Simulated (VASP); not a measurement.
Input of a VASP 6.6.1 run:

INCAR

```
ALGO     = Normal         # electronic algorithm
EDIFF    = 1E-6           # SCF threshold, eV
ENCUT    = 520            # plane-wave cutoff, eV
GGA      = PS             # functional
ISIF     = 2              # what is computed and relaxed
ISMEAR   = 0              # smearing method
LASPH    = T              # aspherical terms in the spheres
LCHARG   = F              # write CHGCAR
LREAL    = F              # projectors in reciprocal space
LWAVE    = F              # write WAVECAR
NBANDS   = 16             # bands
NELM     = 80             # most SCF steps
PREC     = Accurate       # precision mode
SIGMA    = 0.05           # smearing width, eV
```

Contents of KPOINTS:

```
k-points
0
Gamma
  12 12 6
```

POSCAR

```
ReP2
1.0
    3.0483626250      0.0000000000      0.0000000000
   -1.5241813125      2.6399594732      0.0000000000
    0.0000000000      0.0000000000      5.0966588660
Re P
1 2
Direct
    0.0000000000      0.0000000000      0.0000000000
    0.3333333333      0.6666666667      0.3284640864
    0.6666666667      0.3333333333      0.6715359136
```

Potentials or basis: VASP PAW PBE potentials, release 64 (Re, P).

The run is started by

```console
$ cat potpaw_PBE.64/Re/POTCAR potpaw_PBE.64/P/POTCAR > POTCAR
$ mpirun -np 1 vasp_std > vasp.out
```

Task: Predict the band gap on the k mesh.

Result: Zero (an odd number of electrons rules out a gap without spin polarisation).

Task: Estimate the largest force.

Result: 0.077 eV/Å.

Stress tensor (GPa, compression positive):
```
0.87 0.00 0.00
0.00 0.87 0.00
0.00 0.00 1.10
```

Caveat: the PAW data sets were made with another functional, which shifts forces and pressure a little; spin-orbit coupling is left out, which moves the levels of the heavy elements; an odd number of electrons without spin polarisation forces a metal; a magnetic or distorted state may lie lower.

Time and hardware: the PBEsol single point behind this (3 atoms in its input) took 29 s (wall time) on one MPI rank of Intel Xeon 8481C. The host was shared with other jobs, which can slow a run.
